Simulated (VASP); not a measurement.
# TaN (I4/mmm) in VASP: notebook

Runs on TaN. Level: PBE. Tasks: electric field gradients.

All numbers are computed with VASP 6.6.1; they aren't measurements. Logs are shortened: lines on timing, memory, paths and dates and some standing lists are left out, and cuts for length are marked.

### Step 1. The cell of the first run

The structure is tetragonal, space group I4/mmm (No. 139). The conventional cell has a = 3.082 Å, b = 3.082 Å, c = 4.271 Å, α = 90.00°, β = 90.00°, γ = 90.00°. Within 2.8 Å of Ta (site symmetry 4/mmm) lie 6 N at 2.14 to 2.18 Å. N (site symmetry 4/mmm) has 6 Ta at 2.14 to 2.18 Å within 2.8 Å.

### Step 2. Electric field gradients, PBE (zz strain of -2 %)

INCAR

```
SYSTEM = TaN
PREC     = Accurate       ! precision mode
ENCUT    = 520            ! plane-wave cutoff, eV
EDIFF    = 1E-8           ! SCF threshold, eV
ISMEAR   = -1             ! smearing method
SIGMA    = 0.02           ! smearing width, eV
LREAL    = .FALSE.        ! projectors in reciprocal space
LASPH    = .TRUE.         ! aspherical terms in the spheres
NELM     = 120            ! most SCF steps
ALGO     = Normal         ! electronic algorithm
ISIF     = 2              ! what is computed and relaxed
LWAVE    = .FALSE.        ! write WAVECAR
LCHARG   = .FALSE.        ! write CHGCAR
GGA      = PE             ! functional
LEFG     = .TRUE.       
NBANDS   = 15             ! bands
GGA_COMPAT= .FALSE.
```

KPOINTS

```
regular mesh
0
G
  9 9 9
  0 0 0
```

POSCAR

```
TaN
1.0
    0.0000000000      2.1790000000      2.1354200000
    2.1790000000      0.0000000000      2.1354200000
    2.1790000000      2.1790000000      0.0000000000
Ta N
1 1
Direct
    0.5000000000      0.5000000000      0.5000000000
    0.0000000000      0.0000000000      0.0000000000
```

Potentials or basis: VASP PAW PBE potentials, release 64 (Ta_pv, N).

Command:

```
> cat potpaw_PBE.64/Ta_pv/POTCAR potpaw_PBE.64/N/POTCAR > POTCAR
> mpirun -np 1 vasp_std > vasp.out
```

OUTCAR:

```text
SYSTEM = TaN
   PREC = Accurate
   ENCUT = 520
   EDIFF = 1E-8
   ISMEAR = -1
   LREAL = .FALSE.
   LASPH = .TRUE.
   NELM = 120
   ISIF = 2
   GGA = PE

 ion  position               nearest neighbor table
   1  0.500  0.500  0.500-   2 2.14   2 2.14   2 2.18   2 2.18   2 2.18   2 2.18
   2  0.000  0.000  0.000-   1 2.14   1 2.14   1 2.18   1 2.18   1 2.18   1 2.18

  LATTYP: Found a body centered tetragonal cell.
 ALAT       =     3.0815713524
 C/A-ratio  =     1.3859292911

  Lattice vectors:

 A1 = (   0.0000000000,  -2.1790000000,  -2.1354200000)
 A2 = (   0.0000000000,   2.1790000000,  -2.1354200000)
 A3 = (   2.1790000000,   0.0000000000,   2.1354200000)

Analysis of symmetry for initial positions (statically):
=====================================================================
 Subroutine PRICEL returns:
 Original cell was already a primitive cell.

 Routine SETGRP: Setting up the symmetry group for a
 body centered tetragonal supercell.

 Subroutine GETGRP returns: Found 16 space group operations
 (whereof 16 operations were pure point group operations)
 out of a pool of 16 trial point group operations.

The static configuration has the point symmetry D_4h.

Analysis of symmetry for dynamics (positions and initial velocities):
=====================================================================
 Subroutine PRICEL returns:
 Original cell was already a primitive cell.

 Routine SETGRP: Setting up the symmetry group for a
 body centered tetragonal supercell.

 Subroutine GETGRP returns: Found 16 space group operations
 (whereof 16 operations were pure point group operations)
 out of a pool of 16 trial point group operations.

The dynamic configuration has the point symmetry D_4h.

 Subroutine INISYM returns: Found 16 space group operations
 (whereof 16 operations are pure point group operations),
 and found     1 'primitive' translations

----------------------------------------------------------------------------------------

                                     Primitive cell

  volume of cell :      20.2781

  direct lattice vectors                    reciprocal lattice vectors
     0.000000000  2.179000000  2.135420000    -0.229463056  0.229463056  0.234145976
     2.179000000  0.000000000  2.135420000     0.229463056 -0.229463056  0.234145976
     2.179000000  2.179000000  0.000000000     0.229463056  0.229463056 -0.234145976

  length of vectors
     3.050911270  3.050911270  3.081571352     0.400163625  0.400163625  0.400163625

  position of ions in fractional coordinates (direct lattice)
     0.500000000  0.500000000  0.500000000
     0.000000000  0.000000000  0.000000000

  ion indices of the primitive-cell ions
   primitive index   ion index
                 1           1
                 2           2

----------------------------------------------------------------------------------------

 KPOINTS: regular mesh

Automatic generation of k-mesh.
 Grid dimensions read from file:
 generate k-points for:    9    9    9

 Generating k-lattice:

  Cartesian coordinates                     Fractional coordinates (reciprocal lattice)
    -0.025495895  0.025495895  0.026016220     0.111111111  0.000000000  0.000000000
     0.025495895 -0.025495895  0.026016220     0.000000000  0.111111111  0.000000000
     0.025495895  0.025495895 -0.026016220     0.000000000  0.000000000  0.111111111

  Length of vectors
     0.044462625  0.044462625  0.044462625

  Shift w.r.t. Gamma in fractional coordinates (k-lattice)
     0.000000000  0.000000000  0.000000000

 Subroutine IBZKPT returns following result:
 ===========================================

 Found     75 irreducible k-points:

 Following reciprocal coordinates:
            Coordinates               Weight
  0.000000  0.000000  0.000000      1.000000
  0.111111 -0.000000  0.000000      8.000000
  0.222222 -0.000000  0.000000      8.000000
  0.333333 -0.000000  0.000000      8.000000
  0.444444 -0.000000  0.000000      8.000000
  0.111111  0.111111  0.000000      2.000000
[... 16 lines left out ...]
 -0.333333  0.333333  0.000000      4.000000
  0.444444  0.444444  0.000000      2.000000
 [... further k-points ...]
   k-points           NKPTS =     75   k-points in BZ     NKDIM =     75   number of bands    NBANDS=     15
   number of dos      NEDOS =    301   number of ions     NIONS =      2
   total plane-waves  NPLWV =  13824
   dimension x,y,z NGX =    24 NGY =   24 NGZ =   24
   dimension x,y,z NGXF=    48 NGYF=   48 NGZF=   48
   ions per type =               1   1
   NGX,Y,Z   is equivalent  to a cutoff of  13.08, 13.08, 12.95 a.u.
   NGXF,Y,Z  is equivalent  to a cutoff of  26.16, 26.16, 25.90 a.u.
 SYSTEM =  TaN
   PREC   = accura    normal or accurate (medium, high low for compatibility)
   ISTART =      0    job   : 0-new  1-cont  2-samecut
   ICHARG =      2    charge: 1-file 2-atom 10-const
   ISPIN  =      1    spin polarized calculation?
   LNONCOLLINEAR =      F non collinear calculations
   LSORBIT =      F    spin-orbit coupling
   LASPH  =      T    aspherical Exc in radial PAW
   ENCUT  =  520.0 eV  38.22 Ry    6.18 a.u.   5.67  5.67  5.73*2*pi/ulx,y,z
   NELM   =    120;   NELMIN=  2; NELMDL= -5     # of ELM steps
   EDIFF  = 0.1E-07   stopping-criterion for ELM
   LREAL  =      F    real-space projection
   EDIFFG = 0.1E-06   stopping-criterion for IOM
   NSW    =      0    number of steps for IOM
   IBRION =     -1    ionic relax: 0-MD 1-quasi-New 2-CG
   NFREE  =      0    steps in history (QN), initial steepest desc. (CG)
   ISIF   =      2    stress and relaxation
   ISYM   =      2    0-nonsym 1-usesym 2-fastsym
   POTIM  = 0.5000    time-step for ionic-motion
   TEBEG  =    0.0;   TEEND  =   0.0 temperature during run
   PSTRESS=    0.0 pullay stress
   NELECT =      16.0000    total number of electrons
   NUPDOWN=      -1.0000    fix difference up-down
   EMIN   =  10.00;   EMAX   =-10.00  energy-range for DOS
   EFERMI =   0.00;   METHOD = LEGACY
   ISMEAR =    -1;   SIGMA  =   0.02  broadening in eV -4-tet -1-fermi 0-gaus
   EFERMI_NEDOS =   21; number of points for ismear=-14 and -15
   IALGO  =     38    algorithm
   IMIX   =      4    mixing-type and parameters
     AMIX     =   0.40;   BMIX     =  1.00
     AMIX_MAG =   1.60;   BMIX_MAG =  1.00
  volume/ion in A,a.u.               =      10.14        68.42
  Fermi-wavevector in a.u.,A,eV,Ry     =   1.512768  2.858716 31.136471  2.288466
  Thomas-Fermi vector in A             =   2.622648
   LORBIT       =      0    0 simple, 1 ext, 2 COOP (PROOUT), +10 PAW based schemes
   GGA     = PE    functional components
   LHFCALC =     F    Hartree Fock is set to
   AEXX    =    0.0000 exact exchange contribution
   IVDW    =     0    specifies the selected vdW correction
   LEPSILON=     F    determine dielectric tensor
   LRPA    =     F    only Hartree local field effects (RPA)
 non-spin polarized calculation
  energy-cutoff  :      520.00
  volume of cell :       20.28
 maximum number of plane-waves:       556
   NGX = 11   NGY = 11   NGZ = 11

 number of electron      15.9999998 magnetization

 Free energy of the ion-electron system (eV)
  ---------------------------------------------------
  ext. energy  EPLUGINS =         0.00000000
  ---------------------------------------------------
  free energy    TOTEN  =       -21.72108955 eV

  energy without entropy =      -21.71967184  energy(sigma->0) =      -21.72038069

 E-fermi :  10.0022     XC(G=0): -13.7023

 val. band max:        9.9801794627   @ k =   0.2222  -0.0000   0.1111
 cond. band min:      10.0142174878   @ k =   0.0000   0.0000   0.0000
 fundamental gap:      0.0340380250
 Fermi energy:        10.0022330373

 k-point     1 :       0.0000    0.0000    0.0000
  band No.  band energies     occupation
      1     -25.5949      2.00000
      2     -25.5949      2.00000
      3     -25.5698      2.00000
      4      -9.1711      2.00000
      5       6.0847      2.00000
      6       6.0847      2.00000
      7       6.2032      2.00000
      8       7.7759      2.00000
      9       7.7759      2.00000
     10       8.0178      2.00000
     11      10.0142      0.70904
     12      10.2309      0.00002
     13      12.1363      0.00000
     14      19.5218      0.00000
     15      22.5726      0.00000
[... 397 lines left out ...]
 k-point    24 :       0.4444    0.4444    0.0000
  band No.  band energies     occupation
      1     -26.4156      2.00000
      2     -25.9411      2.00000
      3     -25.9411      2.00000
      4      -7.8416      2.00000
      5       3.2248      2.00000
      6       4.3376      2.00000
      7       5.2187      2.00000
      8       5.2187      2.00000
      9      12.2914      0.00000
     10      13.8901      0.00000
     11      13.8901      0.00000
     12      14.9732      0.00000
     13      17.9924      0.00000
     14      19.6683      0.00000
     15      22.5811      0.00000

 [... further k-points ...]
[... 5 lines left out ...]
  --------------------------------------------------------------------------------------
  -------------------------------------------------------------------------------------
  Total        2.4025030      2.4025030      4.3954101      0.0000000      0.0000000      0.0000000
  in kB      189.8220964    189.8220964    347.2819550      0.0000000      0.0000000      0.0000000
  external PRESSURE =     242.3087159 kB  Pullay stress =       0.0000000 kB

 VOLUME and BASIS-vectors are now :
 -----------------------------------------------------------------------------
  energy-cutoff  :      520.00
  volume of cell :       20.28
      direct lattice vectors                 reciprocal lattice vectors
     0.000000000  2.179000000  2.135420000    -0.229463056  0.229463056  0.234145976
     2.179000000  0.000000000  2.135420000     0.229463056 -0.229463056  0.234145976
     2.179000000  2.179000000  0.000000000     0.229463056  0.229463056 -0.234145976

 POSITION                                       TOTAL-FORCE (eV/Angst)
 -----------------------------------------------------------------------------------
      2.17900      2.17900      2.13542        -0.000000      0.000000      0.000000
      0.00000      0.00000      0.00000         0.000000     -0.000000      0.000000
 -----------------------------------------------------------------------------------
    total drift:                                0.000000     -0.000000     -0.000000

  FREE ENERGIE OF THE ION-ELECTRON SYSTEM (eV)
  ---------------------------------------------------
  free  energy   TOTEN  =       -21.7210895464 eV

  energy  without entropy=      -21.7196718362  energy(sigma->0) =      -21.72038069

 Electric field gradients (V/A^2)
---------------------------------------------------------------------
 ion       V_xx      V_yy      V_zz      V_xy      V_xz      V_yz
---------------------------------------------------------------------
   1      50.442    50.442  -100.884     0.000     0.000     0.000
   2       4.275     4.275    -8.551    -0.000    -0.000    -0.000
---------------------------------------------------------------------

 Electric field gradients after diagonalization (V/A^2)
 (convention: |V_zz| > |V_xx| > |V_yy|)
----------------------------------------------------------------------
 ion       V_xx      V_yy      V_zz     asymmetry (V_yy - V_xx)/ V_zz
----------------------------------------------------------------------
   1      50.442    50.442  -100.884       0.000
   2       4.276     4.275    -8.551       0.000
----------------------------------------------------------------------

           NMR quadrupolar parameters

 Cq : quadrupolar parameter    Cq=e*Q*V_zz/h
 eta: asymmetry parameters     (V_yy - V_xx)/ V_zz
 Q  : nuclear electric quadrupole moment in mb (millibarn)
----------------------------------------------------------------------
 ion       Cq(MHz)       eta       Q (mb)
----------------------------------------------------------------------
   1      -0.244       0.000       1.000
   2      -0.021       0.000       1.000
----------------------------------------------------------------------
```

Run time: 66 s. Hardware: 1 thread of Intel Xeon 8259CL, shared host; peak memory 0.12 GiB.

Results:

| Quantity | Value |
| --- | --- |
| Free energy | -21.7211 eV |
| Pressure | 24.2 GPa |
| Band gap on the k mesh | zero (bands 8 and 9 overlap by 3.96 eV) |
| Largest electric field gradient by atom | Ta -100.9; N -8.6 V/Å² |

Stress tensor (GPa, compression positive):
```
18.98  0.00  0.00
 0.00 18.98  0.00
 0.00  0.00 34.73
```

Electric field gradients, principal values (V/Å²):
| atom | least | middle | greatest (by size) |
| --- | --- | --- | --- |
| 1 Ta | 50.442 | 50.442 | -100.884 |
| 2 N | 4.275 | 4.276 | -8.551 |

Caveat: the cell differs from its parent crystal (zz strain of -2 %); the stress differs along the axes, from 19 to 35 GPa; without QUAD_EFG the Cq values of the log hold for a quadrupole moment of 1 mb, not for the nuclei; spin-orbit coupling is left out, which moves the levels of the heavy elements.

(Continued in part 2 of 2.)

The gap in the log of VASP goes by the Fermi energy; the results here count the filled bands.